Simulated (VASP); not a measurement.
Write the native input for VASP 6.6.1 that does the following.

- Task: relaxation of shape and atoms at fixed volume
- Functional: PBE
- Potentials or basis: VASP PAW PBE potentials, release 64 (Ra_sv, Si)
- Cutoff: 600 eV
- k mesh: 10 × 10 × 6
- Occupations: gaussian, width 0.05 eV
- Spin: no spin polarisation
- Dipole correction: no
- Further INCAR settings: ALGO = Normal; EDIFF = 1e-07; IBRION = 2; EDIFFG = -0.01; NSW = 60; ISIF = 4

The structure of RaSi2 lies in POSCAR:

```
RaSi2
1.0
    4.0526153401     -0.0000000001      0.0000000000
   -2.0263076699      3.5096678363      0.0000000000
    0.0000000000      0.0000000000      5.5111273196
Ra Si
1 2
Direct
    0.0000000000      0.0000000000      0.0000000000
    0.3333333333      0.6666666667      0.4376191827
    0.6666666667      0.3333333333      0.5623808173
```

The input as run:

INCAR

```
SYSTEM = RaSi2
PREC = Accurate
ENCUT = 600
EDIFF = 1E-7
ISMEAR = 0
SIGMA = 0.05
LREAL = .FALSE.
LASPH = .TRUE.
NELM = 100
ALGO = Normal
ISIF = 4
LWAVE = .FALSE.
LCHARG = .FALSE.
GGA = PE
IBRION = 2
NSW = 60
EDIFFG = -0.01
```

KPOINTS

```
regular mesh
0
G
  10 10 6
  0 0 0
```

Potentials or basis: VASP PAW PBE potentials, release 64 (Ra_sv, Si).

Command:

```sh
$ cat potpaw_PBE.64/Ra_sv/POTCAR potpaw_PBE.64/Si/POTCAR > POTCAR
$ mpirun -np 1 vasp_std > vasp.out
```

It gave:

```json
{
  "Energy gained by relaxing": "0.1 meV/atom",
  "Ionic steps": "5",
  "Pressure after relaxing": "1.9 GPa",
  "Largest force after relaxing": "0.003 eV/Å",
  "Band gap on the k mesh": "zero (bands 9 and 10 overlap by 0.91 eV)"
}
```

Caveat: spin-orbit coupling is left out, which moves the levels of the heavy elements.

Wall time 2.3 min on 1 thread of AMD EPYC 9R45 (Zen 5) (shared host), peak memory 0.27 GiB.
